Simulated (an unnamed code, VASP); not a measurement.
**One calculation of FeGe, two programs**

Contents of INCAR:

```
SYSTEM = FeGe
ALGO = Normal
EDIFF = 1E-6
EDIFFG = -0.01
ENCUT = 600
GGA = PE
IBRION = 2
ISIF = 3
ISMEAR = 0
LASPH = .True.
LCHARG = .False.
LREAL = .False.
LWAVE = .False.
NELM = 80
NSW = 100
PREC = Accurate
SIGMA = 0.1
```

File KPOINTS:

```
k-points
0
Gamma
  20 20 20
  0 0 0
```

The input POSCAR:

```
FeGe
1.0
    2.8984636767      0.0000000000      0.0000000000
    0.0000000000      2.8984636767      0.0000000000
    0.0000000000      0.0000000000      2.8984636767
Fe Ge
1 1
Direct
    0.0000000000      0.0000000000      0.0000000000
    0.5000000000      0.5000000000      0.5000000000
```

Input for the unnamed code:

```yaml
crystal:
  lattice:
    - [2.8984636767, 0.0, 0.0]
    - [0.0, 2.8984636767, 0.0]
    - [0.0, 0.0, 2.8984636767]
  atoms:
    - { symbol: Fe, position: [0.0, 0.0, 0.0] }
    - { symbol: Ge, position: [0.5, 0.5, 0.5] }
basis:
  ecutwfc: 420
kpoints:
  mp_grid: { grid: [20, 20, 20] }
hamiltonian:
  xc: pbe
scf:
  occupations: { method: gaussian, width: 0.1 }
output:
  forces: true
  stress: true
  eigenvalues: true
  write_density: true
  write_potential: true
  elf: true
  volumetric_format: npy
relax:
  adjacent_minimum: "off"
  f_tol: 0.01
  max_steps: 80
  cell: { stress_tol: 0.05 }
```

Alike in both runs: task relaxation of cell and atoms; functional PBE; k mesh 20 × 20 × 20; occupations gaussian, width 0.1 eV; no spin polarisation.

|  | VASP | unnamed code |
| --- | --- | --- |
| version | VASP 6.6.1 | unnamed code |
| potentials or method | VASP PAW PBE potentials, release 64 (Fe, Ge_d) | scalar-relativistic, plane waves, PAW |
| plane-wave cutoff (eV) | 600 | 420 |
| valence electrons in the cell | 22 | 30 |

|  | VASP | unnamed code | unnamed code less VASP |
| --- | --- | --- | --- |
| gap on the k mesh at the Fermi level, each at its own relaxed structure (eV) | none | none | - |
| relaxed volume (Å³/atom) | 12.13 | 12.11 | -0.018 |
| relaxed length of the cell vector where the two differ most in proportion (Å) | 2.895 | 2.894 | -0.0014 |

A gap of «none» marks a metal or a gap that the smearing closes. VASP's potentials hold 22 valence electrons a cell and the unnamed code's 30, so a difference there can come from the potentials and not from the codes.

Cost of the runs:

|  | unnamed code | VASP |
| --- | --- | --- |
| wall time | 59 s | not given |
| run on | 1 thread | 1 core |
| processor | Arm Neoverse N1 | Intel Xeon 8259CL |
| launch command | `dft run input.yaml --threads 1 --pin off --max-ram 2560MiB --backend cpu --events-out ev --progress --plain --runs-dir out` | `mpirun -np 1 vasp_std > vasp.out` |

Each run was timed once on a host shared with other jobs, which can slow it. The unnamed code's time covers its whole relaxation, of 4 steps. The unnamed code was a development build. These times show the scale of the cost.
